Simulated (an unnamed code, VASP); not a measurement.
Al2BAs3: VASP beside the unnamed code

```
Al B As
1.0
     3.17395    1.83248    3.02343
    -3.17395    1.83248    3.02343
     0.00000   -3.66496    3.02343
Al B As
2 1 3
Direct
  0.36270 0.36270 0.36270
  0.63730 0.63730 0.63730
  0.00000 0.00000 0.00000
  0.50000 0.00000 0.00000
  0.00000 0.50000 0.00000
  0.00000 0.00000 0.50000
```

Change from the starting cell: species swapped into the Lu2AlCo3 type (R-3m, No. 166).

Alike in both runs: functional PBE; k mesh 12 × 12 × 12; occupations gaussian, width 0.1 eV; no spin polarisation.

The unnamed code relaxed the structure, and its values are those at the end. VASP's run is a single point on that final structure, the one shown.

|  | VASP | unnamed code |
| --- | --- | --- |
| version | VASP 6.6.1 | unnamed code |
| potentials or method | VASP PAW PBE potentials, release 64 (Al, B, As) | scalar-relativistic, plane waves, PAW |
| plane-wave cutoff (eV) | 520 | 420 |
| valence electrons in the cell | 24 | 54 |

VASP gave:

| Quantity | Value |
| --- | --- |
| gap on the k mesh at the Fermi level (eV) | none |
| pressure (GPa) | 0.1 |
| rms of the force components (eV/Å) | 0.007 |

**Question.** Estimate the unnamed code's values.

**Answer.** gap on the k mesh at the Fermi level (eV): none; pressure (GPa): 0.0; rms of the force components (eV/Å): 0.000.

A gap of «none» marks a metal or a gap that the smearing closes. VASP's potentials hold 24 valence electrons a cell and the unnamed code's 54, so a difference there can come from the potentials and not from the codes.

Run times:

|  | VASP | unnamed code |
| --- | --- | --- |
| wall time | not given | 20 min |
| run on | 1 core | 1 thread |
| processor | Intel Xeon 8259CL | AMD EPYC (Zen 3) |
| launch command | `mpirun -np 1 vasp_std > vasp.out` | `dft run input.yaml --threads 1 --pin off --max-ram 2560MiB --backend cpu --events-out ev --progress --plain --runs-dir out` |

Each time is that of a single run on a shared host, so it is rough. The unnamed code's time covers its whole relaxation, of 14 steps. The unnamed code was a development build. These times show the scale of the cost.
